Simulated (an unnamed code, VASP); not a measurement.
**Two plane-wave programs on Li2B3**

```
Li B
1.0
     3.38154    0.00000    0.00000
    -1.69077    2.92850    0.00000
     0.00000    0.00000    4.96889
Li B
2 3
Direct
  0.66667 0.33333 0.76255
  0.66667 0.33333 0.23745
  0.00000 0.00000 0.81525
  0.00000 0.00000 0.18475
  0.00000 0.00000 0.50000
```

Alike in both runs: task relaxation of cell and atoms; functional PBE; k mesh 5 × 5 × 3; occupations gaussian, width 0.2 eV; no spin polarisation.

```csv
,VASP,unnamed code
version,VASP 6.6.1,unnamed code
potentials or method,"VASP PAW PBE potentials, release 64 (Li_sv, B)","scalar-relativistic, plane waves, PAW"
plane-wave cutoff (eV),750,420
valence electrons in the cell,15,15
```

|  | VASP | unnamed code | unnamed code less VASP |
| --- | --- | --- | --- |
| gap on the k mesh at the Fermi level, each at its own relaxed structure (eV) | none | none | - |
| relaxed volume (Å³/atom) | 12.64 | 12.59 | -0.057 |
| relaxed length of the cell vector where the two differ most in proportion (Å) | 3.947 | 3.937 | -0.0097 |

A gap of «none» marks a metal or a gap that the smearing closes.

The k mesh is coarse, so the values compare programs but aren't converged. Noted on VASP's run: the volume moved by over 15 %.

Time and hardware:

|  | VASP | unnamed code |
| --- | --- | --- |
| wall time | not given | 8.7 s |
| run on | 1 core | 1 thread |
| processor | AMD EPYC 7R13 | Arm Neoverse V1 |
| launch command | `mpirun -np 1 vasp_std > vasp.out` | `dft run input.yaml --threads 1 --pin off --max-ram 2560MiB --backend cpu --events-out ev --progress --plain --runs-dir out` |

Each run was timed once on a shared host, so it is rough. The unnamed code's time covers its whole relaxation, of 8 steps. The unnamed code was a development build.
